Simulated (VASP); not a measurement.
A run of VASP 6.6.1 is set up as follows.

POSCAR

```
ZnSe
1.0
    0.0000000000      2.8519478800      2.8519478800
    2.8519478800      0.0000000000      2.8519478800
    2.8519478800      2.8519478800      0.0000000000
Zn Se
1 1
Direct
    0.0000000000      0.0000000000      0.0000000000
    0.2500000000      0.2500000000      0.2500000000
```

File INCAR.step1:

```
PREC     = Accurate       # precision mode
ENCUT    = 520            # plane-wave cutoff, eV
ISMEAR   = -1             # smearing method
SIGMA    = 0.02           # smearing width, eV
LREAL    = False          # projectors in reciprocal space
LASPH    = True           # aspherical terms in the spheres
NELM     = 80             # most SCF steps
GGA      = PE             # functional
ALGO     = Normal         # electronic algorithm
EDIFF    = 1E-4           # SCF threshold, eV
LWAVE    = True           # write WAVECAR
LCHARG   = False          # write CHGCAR
```

File INCAR.step2:

```
PREC     = Accurate       # precision mode
ENCUT    = 520            # plane-wave cutoff, eV
EDIFF    = 1E-6           # SCF threshold, eV
ISMEAR   = -1             # smearing method
SIGMA    = 0.02           # smearing width, eV
LREAL    = False          # projectors in reciprocal space
LASPH    = True           # aspherical terms in the spheres
NELM     = 80             # most SCF steps
ALGO     = Normal         # electronic algorithm
ISIF     = 2              # what is computed and relaxed
LWAVE    = False          # write WAVECAR
LCHARG   = False          # write CHGCAR
METAGGA  = R2SCAN         # meta-GGA
LMIXTAU  = True         
IBRION   = 2              # ionic algorithm
NSW      = 50             # ionic steps
EDIFFG   = -0.01          # ionic threshold
ISTART   = 1
```

File KPOINTS:

```
Automatic mesh
0
Gamma
  8 8 8
```

Potentials or basis: VASP PAW PBE potentials, release 64 (Zn, Se).

Launch:

```sh
$ cat potpaw_PBE.64/Zn/POTCAR potpaw_PBE.64/Se/POTCAR > POTCAR
$ cp INCAR.step1 INCAR
$ mpirun -np 1 vasp_std > vasp.out
$ cp INCAR.step2 INCAR
$ mpirun -np 1 vasp_std > vasp.out
```

Q: What does it give for the band gap on the k mesh?

A: 1.78 eV.

Final structure:
```
CELL_PARAMETERS angstrom
0.00000 2.85195 2.85195
2.85195 0.00000 2.85195
2.85195 2.85195 0.00000
ATOMIC_POSITIONS crystal
Zn 0.00000 0.00000 0.00000
Se 0.25000 0.25000 0.25000
```

Caveat: the relaxation stopped at its first step, so nothing moved; the PAW data sets were made with another functional, which shifts forces and pressure a little. r2SCAN opens gaps a little over a GGA but as a rule still falls short of measured ones.

Run time: the r2SCAN relaxation behind this (2 atoms in its input) needed 42 s (wall time) on one MPI rank of Intel Xeon 6975P-C (Granite Rapids). The host was shared with other jobs.
